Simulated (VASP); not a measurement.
Wanted: the native input for a VASP 6.6.1 run.

```yaml
Task: single point
Functional: PBE
Potentials_or_basis: VASP PAW PBE potentials, release 64 (Mg, O)
Cutoff: 520 eV
k_mesh: 4 × 4 × 4
Occupations: gaussian, width 0.05 eV
Spin: no spin polarisation
Dipole_correction: no
Further_INCAR_settings: ALGO = Normal; EDIFF = 1e-06; NBANDS = 36
```

The structure of MgO lies in POSCAR:

```
MgO
1.0
    5.6335409551      0.0000000000      0.0000000000
    0.0000000000      5.6335409551      0.0000000000
    0.0000000000      0.0000000000      5.6335409551
Mg O
6 6
Direct
    0.2500000000     -0.0125155785      0.5000000000
    0.0000000000      0.5141106591      0.2500000000
    0.5000000000      0.7299770693      0.0000000000
    0.7500000000     -0.0125155785      0.5000000000
    0.0000000000      0.5141106591      0.7500000000
    0.5000000000      0.2299770693      0.0000000000
    0.2500000000      0.5279617025      0.0000000000
    0.5000000000      0.0070921446      0.2500000000
    0.0000000000      0.7429409585      0.5000000000
    0.7500000000      0.5279617025      0.0000000000
    0.5000000000      0.0070921446      0.7500000000
    0.0000000000      0.2429409585      0.5000000000
```

This cell differs from its parent crystal: atoms displaced along several vibrational modes.

One way to write it, as run:

INCAR

```
SYSTEM = MgO
PREC = Accurate
ENCUT = 520
EDIFF = 1E-6
ISMEAR = 0
SIGMA = 0.05
LREAL = .FALSE.
LASPH = .TRUE.
NELM = 100
ALGO = Normal
ISIF = 2
LWAVE = .FALSE.
LCHARG = .FALSE.
GGA = PE
NBANDS = 36
```

KPOINTS

```
Automatic mesh
0
G
  4 4 4
  0 0 0
```

Potentials or basis: VASP PAW PBE potentials, release 64 (Mg, O).

Run with:

```console
$ cat potpaw_PBE.64/Mg/POTCAR potpaw_PBE.64/O/POTCAR > POTCAR
$ mpirun -np 1 vasp_std > vasp.out
```

Results of the run:

The pressure is 1.6 GPa. The largest force is 3.185 eV/Å and the band gap on the k mesh is 2.82 eV.

Caveat: the cell differs from its parent crystal (atoms displaced along several vibrational modes); forces of over 1 eV/Å act on the atoms, so gaps and moduli don't describe the material at rest.

It took 74 s on 1 thread of Intel(R) Xeon(R) 6975P-C (Granite Rapids), with other jobs on the host, peak memory 0.33 GiB.
